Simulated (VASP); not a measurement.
A run of VASP 6.6.1 is set up as follows.

The input INCAR:

```
SYSTEM = Al2Au
  ALGO = Normal
  EDIFF = 1E-7
  EDIFFG = -0.002
  ENCUT = 500
  GGA = PS
  GGA_COMPAT = .FALSE.
  IBRION = 2
  ISIF = 3
  ISMEAR = 0
  LASPH = .TRUE.
  LCHARG = .FALSE.
  LREAL = .FALSE.
  LWAVE = .FALSE.
  NELM = 120
  NELMIN = 4
  NSW = 100
  PREC = Accurate
  SIGMA = 0.1
```

KPOINTS

```
k-points
0
G
  12 12 12
  0 0 0
```

Contents of POSCAR:

```
Al2Au
1.0
    0.0000000000      3.0000000000      3.0000000000
    3.0000000000      0.0000000000      3.0000000000
    3.0000000000      3.0000000000      0.0000000000
Al Au
2 1
Direct
    0.2500000000      0.2500000000      0.2500000000
    0.7500000000      0.7500000000      0.7500000000
    0.0000000000      0.0000000000      0.0000000000
```

Potentials or basis: VASP PAW PBE potentials, release 64 (Al, Au).

The run is started by

```bash
$ cat potpaw_PBE.64/Al/POTCAR potpaw_PBE.64/Au/POTCAR > POTCAR
$ mpirun -np 1 vasp_std > vasp.out
```

Task: Predict the band gap on the k mesh.

Result: Zero (an odd number of electrons rules out a gap without spin polarisation).

Final structure:
```xyz
3
Lattice="0.0000 3.0000 3.0000 3.0000 0.0000 3.0000 3.0000 3.0000 0.0000" Properties=species:S:1:pos:R:3 pbc="T T T"
Al    1.5000    1.5000    1.5000
Al    4.5000    4.5000    4.5000
Au    0.0000    0.0000    0.0000
```

Caveat: the relaxation stopped at its first step, so nothing moved; spin-orbit coupling is left out, which moves the levels of the heavy elements.

Time and hardware: the PBEsol cell relaxation behind this (3 atoms in its input) took 34 s of wall time on one MPI rank of AMD EPYC (Zen 3). The host was shared with other jobs.
